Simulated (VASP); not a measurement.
# Ni (Fm-3m) in VASP: a series of runs

Runs on Ni. Level: PBEsol. Tasks: single point.

Program: VASP 6.6.1. These are calculated values, not measurements. Logs are shortened: lines on timing, memory, paths and dates and some standing lists are left out, and cuts for length are marked.

## 1. The cell of the first run

The structure is cubic, space group Fm-3m (No. 225). The conventional cell has a = 3.538 Å, b = 3.538 Å, c = 3.538 Å, α = 90.00°, β = 90.00°, γ = 90.00°. Ni (site symmetry m-3m) has 12 Ni at 2.50 Å within 3.3 Å.

## 2. Single point, PBEsol, collinear spin, ferromagnetic start

INCAR reads:

```
ALGO = Normal
EDIFF = 1E-6
ENCUT = 600
GGA = PS
GGA_COMPAT = F
ISIF = 2
ISMEAR = 0
ISPIN = 2
LASPH = T
LCHARG = F
LMAXMIX = 4
LORBIT = 11
LREAL = F
LWAVE = F
MAGMOM = 1.67
NBANDS = 15
NELM = 200
NUPDOWN = 1.67
PREC = Accurate
SIGMA = 0.1
```

KPOINTS reads:

```
k-points
0
Gamma
  13 13 13
```

POSCAR reads:

```
Ni
1.0
    0.0000000000      1.7690000000      1.7690000000
    1.7690000000      0.0000000000      1.7690000000
    1.7690000000      1.7690000000      0.0000000000
Ni
1
Direct
    0.0000000000      0.0000000000      0.0000000000
```

Potentials or basis: VASP PAW PBE potentials, release 64 (Ni).

The run is started by

```bash
cat potpaw_PBE.64/Ni/POTCAR > POTCAR
mpirun -np 1 vasp_std > vasp.out
```

OUTCAR:

```text
EDIFF = 1E-6
   ENCUT = 600
   GGA = PS
   ISIF = 2
   ISMEAR = 0
   ISPIN = 2
   LASPH = T
   LORBIT = 11
   LREAL = F
   NELM = 200
   NUPDOWN = 1.67
   PREC = Accurate

 ion  position               nearest neighbor table
   1  0.000  0.000  0.000-

  LATTYP: Found a face centered cubic cell.
 ALAT       =     3.5380000000

  Lattice vectors:

 A1 = (   0.0000000000,   1.7690000000,   1.7690000000)
 A2 = (   1.7690000000,   0.0000000000,   1.7690000000)
 A3 = (   1.7690000000,   1.7690000000,   0.0000000000)

Analysis of symmetry for initial positions (statically):
=====================================================================
 Subroutine PRICEL returns:
 Original cell was already a primitive cell.

 Routine SETGRP: Setting up the symmetry group for a
 face centered cubic supercell.

 Subroutine GETGRP returns: Found 48 space group operations
 (whereof 48 operations were pure point group operations)
 out of a pool of 48 trial point group operations.

The static configuration has the point symmetry O_h .

Analysis of symmetry for dynamics (positions and initial velocities):
=====================================================================
 Subroutine PRICEL returns:
 Original cell was already a primitive cell.

 Routine SETGRP: Setting up the symmetry group for a
 face centered cubic supercell.

 Subroutine GETGRP returns: Found 48 space group operations
 (whereof 48 operations were pure point group operations)
 out of a pool of 48 trial point group operations.

The dynamic configuration has the point symmetry O_h .

Analysis of structural, dynamic, and magnetic symmetry:
=====================================================================
 Subroutine PRICEL returns:
 Original cell was already a primitive cell.

 Routine SETGRP: Setting up the symmetry group for a
 face centered cubic supercell.

 Subroutine GETGRP returns: Found 48 space group operations
 (whereof 48 operations were pure point group operations)
 out of a pool of 48 trial point group operations.

The overall configuration has the point symmetry O_h .

 Subroutine INISYM returns: Found 48 space group operations
 (whereof 48 operations are pure point group operations),
 and found     1 'primitive' translations

----------------------------------------------------------------------------------------

                                     Primitive cell

  volume of cell :      11.0717

  direct lattice vectors                    reciprocal lattice vectors
     0.000000000  1.769000000  1.769000000    -0.282645562  0.282645562  0.282645562
     1.769000000  0.000000000  1.769000000     0.282645562 -0.282645562  0.282645562
     1.769000000  1.769000000  0.000000000     0.282645562  0.282645562 -0.282645562

  length of vectors
     2.501743792  2.501743792  2.501743792     0.489556475  0.489556475  0.489556475

  position of ions in fractional coordinates (direct lattice)
     0.000000000  0.000000000  0.000000000

  ion indices of the primitive-cell ions
   primitive index   ion index
                 1           1

----------------------------------------------------------------------------------------

 KPOINTS: k-points

Automatic generation of k-mesh.
 Grid dimensions read from file:
 generate k-points for:   13   13   13

 Generating k-lattice:

  Cartesian coordinates                     Fractional coordinates (reciprocal lattice)
    -0.021741966  0.021741966  0.021741966     0.076923077  0.000000000  0.000000000
     0.021741966 -0.021741966  0.021741966     0.000000000  0.076923077  0.000000000
     0.021741966  0.021741966 -0.021741966     0.000000000  0.000000000  0.076923077

  Length of vectors
     0.037658190  0.037658190  0.037658190

  Shift w.r.t. Gamma in fractional coordinates (k-lattice)
     0.000000000  0.000000000  0.000000000

 Subroutine IBZKPT returns following result:
 ===========================================

 Found     84 irreducible k-points:

 Following reciprocal coordinates:
            Coordinates               Weight
  0.000000  0.000000  0.000000      1.000000
  0.076923  0.000000  0.000000      8.000000
  0.153846  0.000000  0.000000      8.000000
  0.230769  0.000000  0.000000      8.000000
  0.307692  0.000000  0.000000      8.000000
  0.384615  0.000000  0.000000      8.000000
[... 16 lines left out ...]
  0.384615  0.153846  0.000000     24.000000
  0.461538  0.153846  0.000000     24.000000
 [... further k-points ...]
   k-points           NKPTS =     84   k-points in BZ     NKDIM =     84   number of bands    NBANDS=     15
   number of dos      NEDOS =    301   number of ions     NIONS =      1
   total plane-waves  NPLWV =   8000
   dimension x,y,z NGX =    20 NGY =   20 NGZ =   20
   dimension x,y,z NGXF=    40 NGYF=   40 NGZF=   40
   ions per type =               1
   NGX,Y,Z   is equivalent  to a cutoff of  13.29, 13.29, 13.29 a.u.
   NGXF,Y,Z  is equivalent  to a cutoff of  26.58, 26.58, 26.58 a.u.
 SYSTEM =  unknown system
   PREC   = accura    normal or accurate (medium, high low for compatibility)
   ISTART =      0    job   : 0-new  1-cont  2-samecut
   ICHARG =      2    charge: 1-file 2-atom 10-const
   ISPIN  =      2    spin polarized calculation?
   LNONCOLLINEAR =      F non collinear calculations
   LSORBIT =      F    spin-orbit coupling
   LASPH  =      T    aspherical Exc in radial PAW
   ENCUT  =  600.0 eV  44.10 Ry    6.64 a.u.   5.00  5.00  5.00*2*pi/ulx,y,z
   NELM   =    200;   NELMIN=  2; NELMDL= -5     # of ELM steps
   EDIFF  = 0.1E-05   stopping-criterion for ELM
   LREAL  =      F    real-space projection
   EDIFFG = 0.1E-04   stopping-criterion for IOM
   NSW    =      0    number of steps for IOM
   IBRION =     -1    ionic relax: 0-MD 1-quasi-New 2-CG
   NFREE  =      0    steps in history (QN), initial steepest desc. (CG)
   ISIF   =      2    stress and relaxation
   ISYM   =      2    0-nonsym 1-usesym 2-fastsym
   POTIM  = 0.5000    time-step for ionic-motion
   TEBEG  =    0.0;   TEEND  =   0.0 temperature during run
   PSTRESS=    0.0 pullay stress
   NELECT =      10.0000    total number of electrons
   NUPDOWN=       1.6700    fix difference up-down
   EMIN   =  10.00;   EMAX   =-10.00  energy-range for DOS
   EFERMI =   0.00;   METHOD = LEGACY
   ISMEAR =     0;   SIGMA  =   0.10  broadening in eV -4-tet -1-fermi 0-gaus
   EFERMI_NEDOS =   21; number of points for ismear=-14 and -15
   IALGO  =     38    algorithm
   IMIX   =      4    mixing-type and parameters
     AMIX     =   0.40;   BMIX     =  1.00
     AMIX_MAG =   1.60;   BMIX_MAG =  1.00
  volume/ion in A,a.u.               =      11.07        74.72
  Fermi-wavevector in a.u.,A,eV,Ry     =   1.582476  2.990445 34.072101  2.504229
  Thomas-Fermi vector in A             =   2.682393
   LORBIT       =     11    0 simple, 1 ext, 2 COOP (PROOUT), +10 PAW based schemes
   GGA     = PS    functional components
   LHFCALC =     F    Hartree Fock is set to
   AEXX    =    0.0000 exact exchange contribution
   IVDW    =     0    specifies the selected vdW correction
   LEPSILON=     F    determine dielectric tensor
   LRPA    =     F    only Hartree local field effects (RPA)
 spin polarized calculation
 Gauss-broadening in eV      SIGMA  =   0.10
  energy-cutoff  :      600.00
  volume of cell :       11.07
 maximum number of plane-waves:       381
   NGX =  9   NGY =  9   NGZ =  9

 number of electron      10.0000009 magnetization       1.6700002

 Free energy of the ion-electron system (eV)
  ---------------------------------------------------
  ext. energy  EPLUGINS =         0.00000000
  ---------------------------------------------------
  free energy    TOTEN  =        -5.21738556 eV

  energy without entropy =       -5.20883777  energy(sigma->0) =       -5.21311167

 E-fermi :   8.3533     XC(G=0): -13.3946

 val. band max:       12.0940312333   @ k =  -0.3846   0.3077   0.1538
 cond. band min:       8.3614251667   @ k =  -0.4615   0.3846   0.1538
 fundamental gap:     -3.7326060666
 Fermi energy:        12.1360085385

 spin component 1

 k-point     1 :       0.0000    0.0000    0.0000
  band No.  band energies     occupation
      1      -0.2881      1.00000
      2       5.6007      1.00000
      3       5.6007      1.00000
      4       5.6007      1.00000
      5       6.6367      1.00000
      6       6.6367      1.00000
      7      32.2391      0.00000
      8      35.8857      0.00000
      9      35.8857      0.00000
     10      35.8857      0.00000
     11      38.5979      0.00000
     12      38.5979      0.00000
     13      38.5979      0.00000
     14      41.9015      0.00000
     15      47.7946      0.00000
[... 397 lines left out ...]
 k-point    24 :       0.4615    0.1538    0.0000
  band No.  band energies     occupation
      1       3.8390      1.00000
      2       5.3002      1.00000
      3       5.7383      1.00000
      4       5.9627      1.00000
      5       7.2964      1.00000
      6       9.0080      1.00000
      7      16.1341      0.00000
      8      27.1135      0.00000
      9      28.7116      0.00000
     10      30.8874      0.00000
     11      40.8228      0.00000
     12      40.9808      0.00000
     13      43.8934      0.00000
     14      46.9125      0.00000
     15      52.7768      0.00000

 [... further k-points ...]

 spin component 2

 k-point     1 :       0.0000    0.0000    0.0000
  band No.  band energies     occupation
      1       0.2943      1.00000
      2       7.1319      1.00000
      3       7.1319      1.00000
      4       7.1319      1.00000
      5       8.1441      0.99846
      6       8.1441      0.99846
      7      32.7352      0.00000
      8      36.4976      0.00000
      9      36.4976      0.00000
     10      36.4976      0.00000
     11      39.3650      0.00000
     12      39.3650      0.00000
     13      39.3650      0.00000
     14      42.4427      0.00000
     15      48.5647      0.00000
[... 397 lines left out ...]
 k-point    24 :       0.4615    0.1538    0.0000
  band No.  band energies     occupation
      1       4.9528      1.00000
      2       6.5947      1.00000
      3       7.0918      1.00000
      4       7.4519      1.00000
      5       8.9097      0.00000
      6      10.1790      0.00000
      7      17.0572      0.00000
      8      27.8177      0.00000
      9      29.4145      0.00000
     10      31.5719      0.00000
     11      41.4506      0.00000
     12      41.6517      0.00000
     13      44.5789      0.00000
     14      47.8485      0.00000
     15      55.6890      0.00000

 [... further k-points ...]

------------------------ aborting loop because EDIFF is reached ----------------------------------------

  FORCE on cell =-STRESS in cart. coord.  units (eV):
  Direction    XX          YY          ZZ          XY          YZ          ZX
  --------------------------------------------------------------------------------------
  -------------------------------------------------------------------------------------
  Total        0.1801545      0.1801545      0.1801545     -0.0000000     -0.0000000      0.0000000
  in kB       26.0700671     26.0700671     26.0700671     -0.0000000     -0.0000000      0.0000000
  external PRESSURE =      26.0700671 kB  Pullay stress =       0.0000000 kB

 VOLUME and BASIS-vectors are now :
 -----------------------------------------------------------------------------
  energy-cutoff  :      600.00
  volume of cell :       11.07
      direct lattice vectors                 reciprocal lattice vectors
     0.000000000  1.769000000  1.769000000    -0.282645562  0.282645562  0.282645562
     1.769000000  0.000000000  1.769000000     0.282645562 -0.282645562  0.282645562
     1.769000000  1.769000000  0.000000000     0.282645562  0.282645562 -0.282645562

 POSITION                                       TOTAL-FORCE (eV/Angst)
 -----------------------------------------------------------------------------------
      0.00000      0.00000      0.00000         0.000000      0.000000      0.000000
 -----------------------------------------------------------------------------------
    total drift:                                0.000000      0.000000      0.000000

  FREE ENERGIE OF THE ION-ELECTRON SYSTEM (eV)
  ---------------------------------------------------
  free  energy   TOTEN  =        -5.2173855614 eV

  energy  without entropy=       -5.2088377709  energy(sigma->0) =       -5.21311167

 total charge

# of ion       s       p       d       tot
------------------------------------------
    1        0.527   0.596   8.111   9.235

 magnetization (x)

# of ion       s       p       d       tot
------------------------------------------
    1        0.048   0.145   1.394   1.587
```

Run time: 24 s. Hardware: 1 thread of Intel Xeon 8481C, shared host; peak memory 0.15 GiB.

What came out:

```yaml
Free_energy: -5.2174 eV
Pressure: 2.6 GPa
Net_moment: 1.67 μB per cell
Site_moments: Ni +1.59 μB
Valence_electrons_inside_the_program's_atomic_spheres: Ni 9.23
```

Caveat: the PAW data sets were made with another functional, which shifts forces and pressure a little; the total moment is fixed, so each spin has its own Fermi level and the state may be an excited one.

(Continued in part 2 of 2.)
